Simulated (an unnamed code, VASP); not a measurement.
# Two plane-wave programs on AlGaN2

File INCAR:

```
  PREC = Accurate
  ENCUT = 1330
  EDIFF = 1E-6
  ISMEAR = 0
  SIGMA = 0.05
  LREAL = False
  LASPH = True
  NELM = 120
  ALGO = Normal
  ISIF = 2
  LWAVE = False
  LCHARG = False
  NBANDS = 21
  GGA_COMPAT = False
```

File KPOINTS:

```
regular mesh
0
Gamma
  8 8 6
```

Contents of POSCAR:

```
AlGaN2
1.0
    3.0374043075      0.0000000000      0.0000000000
    0.0000000000      3.0374043075      0.0000000000
    0.0000000000      0.0000000000      4.4939384225
Al Ga N
1 1 2
Direct
    0.5000000000      0.5000000000      0.5000000000
    0.0000000000      0.0000000000      0.0000000000
    0.5000000000      0.0000000000      0.7400513246
    0.0000000000      0.5000000000      0.2599486754
```

Input for the unnamed code:

```yaml
crystal:
  lattice:
    - [3.0374043075, 0.0, 0.0]
    - [0.0, 3.0374043075, 0.0]
    - [0.0, 0.0, 4.4939384225]
  atoms:
    - { symbol: Al, position: [0.5, 0.5, 0.5] }
    - { symbol: Ga, position: [0.0, 0.0, 0.0] }
    - { symbol: "N", position: [0.5, 0.0, 0.7400513246] }
    - { symbol: "N", position: [0.0, 0.5, 0.2599486754] }
basis:
  ecutwfc: 420
kpoints:
  mp_grid: { grid: [8, 8, 6] }
hamiltonian:
  xc: lda
scf:
  occupations: { method: gaussian, width: 0.05 }
output:
  forces: true
  stress: true
  eigenvalues: true
  write_density: true
  write_potential: true
  elf: true
  volumetric_format: npy
```

Change from the starting cell: strain -0.025 along x and y, +0.025 along z, atoms carried along.

Alike in both runs: task single point; functional LDA; k mesh 8 × 8 × 6; occupations gaussian, width 0.05 eV; no spin polarisation.

```csv
,VASP,unnamed code
version,VASP 6.6.1,unnamed code
potentials or method,"VASP PAW LDA potentials, release 64 (Al, Ga_d, N_h)","scalar-relativistic, plane waves, PAW"
plane-wave cutoff (eV),1330,420
valence electrons in the cell,26,26
```

```tsv
	VASP	unnamed code	unnamed code less VASP
gap on the k mesh at the Fermi level (eV)	3.08	3.10	+0.016
least direct gap on the mesh (eV)	3.18	3.16	-0.013
pressure (GPa)	6.4	5.5	-0.88
traceless stress, the component that is largest in VASP (GPa)	-4.91	-4.96	-0.052
rms of the force components (eV/Å)	0.020	0.032	+0.0123
```

LDA's correlation is that of Perdew and Zunger in VASP and of Perdew and Wang (1992) in the unnamed code. Atom by atom the forces differ by 0.012 eV/Å (rms over components).

Run times:

|  | unnamed code | VASP |
| --- | --- | --- |
| wall time | 1.6 s | not given |
| run on | 2 threads | 1 core |
| processor | Intel Xeon Platinum 8375C (Ice Lake) | Intel Xeon 6975P-C (Granite Rapids) |
| launch command | `dft run input.yaml --threads 2 --pin off --max-ram 5120MiB --backend cpu --events-out ev --progress --plain --runs-dir out` | `mpirun -np 1 vasp_std > vasp.out` |

Each time is that of a single run on a host shared with other jobs, which can slow it. A time includes anything else that the run computed. The unnamed code was a development build.
